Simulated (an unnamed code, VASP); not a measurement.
**One calculation of MgZn4O, two programs**

```
CELL_PARAMETERS angstrom
3.45851 -3.51818 0.00000
3.45851 3.51818 0.00000
0.00000 0.00000 3.23282
ATOMIC_POSITIONS crystal
Mg 0.50000 0.50000 0.50000
Zn 0.69180 0.69180 0.00000
Zn 0.79844 0.20156 0.50000
Zn 0.20156 0.79844 0.50000
Zn 0.30820 0.30820 0.00000
O 0.00000 0.00000 0.00000
```

Change from the starting cell: species swapped into the TaAlO4 type (Cmmm, No. 65).

Alike in both runs: task relaxation of cell and atoms; functional PBE; k mesh 3 × 3 × 5; occupations gaussian, width 0.2 eV; no spin polarisation.

```csv
,VASP,unnamed code
version,VASP 6.6.1,unnamed code
potentials or method,"VASP PAW PBE potentials, release 64 (Mg, Zn, O), cutoff 600 eV","scalar-relativistic, plane waves, PAW"
valence electrons in the cell,56,64
```

|  | VASP | unnamed code | unnamed code less VASP |
| --- | --- | --- | --- |
| gap on the k mesh at the Fermi level, each at its own relaxed structure (eV) | none | none | - |
| relaxed volume (Å³/atom) | 19.01 | 19.27 | +0.251 |
| relaxed cell length with the largest relative difference (Å) | 5.942 | 6.002 | +0.0597 |

A gap of «none» marks a metal or a gap that the smearing closes. VASP's potentials hold 56 valence electrons a cell and the unnamed code's 64, so a difference there can come from the potentials and not from the codes.

The k mesh is coarse, so the values compare programs but aren't converged. Noted on VASP's run: the volume moved by over 15 %.

Time and hardware:

- unnamed code: 87 s of wall time on 1 thread of an Intel Xeon at 2.5 GHz (Skylake/Cascade Lake), started by `dft run input.yaml --threads 1 --pin off --max-ram 2560MiB --backend cpu --events-out ev --progress --plain --runs-dir out`.

Each time is that of a single run on a host shared with other jobs, which can slow it. The unnamed code's time covers its whole relaxation, of 10 steps. The unnamed code was a development build.
